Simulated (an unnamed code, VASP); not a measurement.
## One calculation of BP, two programs

Contents of INCAR:

```
PREC = Accurate
ENCUT = 500
EDIFF = 1E-6
ISMEAR = 0
SIGMA = 0.01
LREAL = F
LASPH = T
NELM = 120
ALGO = Normal
ISIF = 2
LWAVE = F
LCHARG = F
NBANDS = 11
GGA_COMPAT = F
```

Contents of KPOINTS:

```
regular mesh
0
Gamma
  8 8 8
```

Contents of POSCAR:

```
BP
1.0
    0.0000000000      2.2453831324      2.2453831324
    2.2453831324      0.0000000000      2.2453831324
    2.2453831324      2.2453831324      0.0000000000
B P
1 1
Direct
    0.0000000000      0.0000000000      0.0000000000
    0.7500000000      0.7500000000      0.7500000000
```

Input for the unnamed code:

```yaml
crystal:
  lattice:
    - [0.0, 2.24538313239, 2.24538313239]
    - [2.24538313239, 0.0, 2.24538313239]
    - [2.24538313239, 2.24538313239, 0.0]
  atoms:
    - { symbol: B, position: [0.0, 0.0, 0.0] }
    - { symbol: P, position: [0.75, 0.75, 0.75] }
kpoints:
  mp_grid: { grid: [8, 8, 8] }
scf:
  occupations: { method: fixed }
  convergence: { dr2_threshold: 1.0e-10 }
hamiltonian:
  xc: lda
  pseudopotentials: { kind: all_electron, lapw: { basis_error: 0.0005 } }
output:
  forces: true
  stress: true
  eigenstates:
    kpoints:
      - [0.0, 0.0, 0.0]
      - [0.0, 0.416035282, 0.416035282]
      - [0.416035282, 0.0, 0.416035282]
      - [0.416035282, 0.416035282, 0.0]
      - [0.5, 0.5, 0.0]
      - [0.5, 0.0, 0.5]
      - [0.0, 0.5, 0.5]
      - [0.0, 0.5, 0.0]
      - [0.5, 0.0, 0.0]
      - [0.0, 0.0, 0.5]
      - [0.5, 0.5, 0.5]
  eigenvalues: true
```

Change from the starting cell: unstrained.

Alike in both runs: task single point; functional LDA; k mesh 8 × 8 × 8; no spin polarisation.

```csv
,VASP,unnamed code
version,VASP 6.6.1,unnamed code
potentials or method,"VASP PAW LDA potentials, release 64 (B, P), cutoff 500 eV","all-electron LAPW, scalar-relativistic"
occupations,"gaussian, width 0.01 eV",fixed
```

|  | VASP | unnamed code | unnamed code less VASP |
| --- | --- | --- | --- |
| gap on the k mesh at the Fermi level (eV) | 1.18 | 1.19 | +0.001 |
| pressure (GPa) | -0.1 | 0.0 | +0.08 |

LDA's correlation is that of Perdew and Zunger in VASP and of Perdew and Wang (1992) in the unnamed code. The unnamed code ran all-electron here, and VASP with PAW potentials.

How long it took:

- unnamed code: 5.4 s of wall time on 1 thread of an Arm Neoverse V1, started by `dft run input.yaml --threads 1 --pin off --max-ram 3072MiB --backend cpu --events-out ev --progress --plain --runs-dir out`.

Each time is that of a single run on a shared host, so it is rough. A time includes anything else that the run computed. The unnamed code was a development build.
